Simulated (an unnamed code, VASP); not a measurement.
**Os, level by level in two programs**

```
Os
1.0
     2.69715    0.00000    0.00000
    -1.34857    2.33580    0.00000
     0.00000    0.00000    4.26132
Os
2
Direct
  0.66667 0.33333 0.75000
  0.33333 0.66667 0.25000
```

Single points on this cell with VASP 6.6.1 and the unnamed code. Each row is one pair of runs. Alike in all rows: smearing: fermi-dirac, width 0.05 eV.

```csv
level,spin,k mesh,"VASP's potentials, cutoff","unnamed code's potentials, cutoff","gap on the k mesh at the Fermi level (eV), VASP","gap on the k mesh at the Fermi level (eV), the unnamed code","pressure (GPa), VASP","pressure (GPa), the unnamed code"
r2SCAN+D3(BJ),off,11 × 11 × 6,"VASP PAW PBE potentials, release 64 (Os_sv_GW), 620 eV","unnamed-code PAW, 500 eV",none,none,16.0,16.7
LDA,off,11 × 11 × 6,"VASP PAW LDA potentials, release 64 (Os), 520 eV","unnamed-code PAW, 420 eV",none,none,10.9,9.7
r2SCAN,off,11 × 11 × 6,"VASP PAW PBE potentials, release 64 (Os), 520 eV","unnamed-code PAW, 500 eV",none,none,22.2,20.5
r2SCAN0,off,6 × 6 × 3,"VASP PAW PBE potentials, release 64 (Os), 520 eV","unnamed-code PAW, 500 eV",none,none,11.6,9.5
HF,off,6 × 6 × 3,"VASP PAW PBE potentials, release 64 (Os), 520 eV","unnamed-code PAW, 420 eV",none,none,16.4,12.2
LDA,"non-collinear, zero start, SOC",11 × 11 × 6,"VASP PAW LDA potentials, release 64 (Os_sv_GW), 560 eV","unnamed-code PAW, 420 eV",-,-,11.5,9.9
PBE exchange alone,off,11 × 11 × 6,"VASP PAW PBE potentials, release 64 (Os), 520 eV","unnamed-code PAW, 420 eV",none,none,-,-
```

Pressure (GPa): the two programs differ by at most 4.23.

VASP's potentials hold 16 valence electrons a cell and the unnamed code's 32 in some rows, so a difference there can come from the potentials and not from the codes.

A gap of «none» marks a metal or a gap that the smearing closes.

The k mesh is coarse in some rows, so the values compare programs but aren't converged.

Wall times: LDA single point in the unnamed code, 0.87 s on 2 threads; r2SCAN0 single point in the unnamed code, 11 s on 2 threads. Between them, the runs used 1 to 2 threads of various AMD EPYC, Arm Neoverse and Intel Xeon processors. The times give a sense of scale, and aren't a controlled comparison. The hosts were shared, so the times are rough. The unnamed code was a development build.
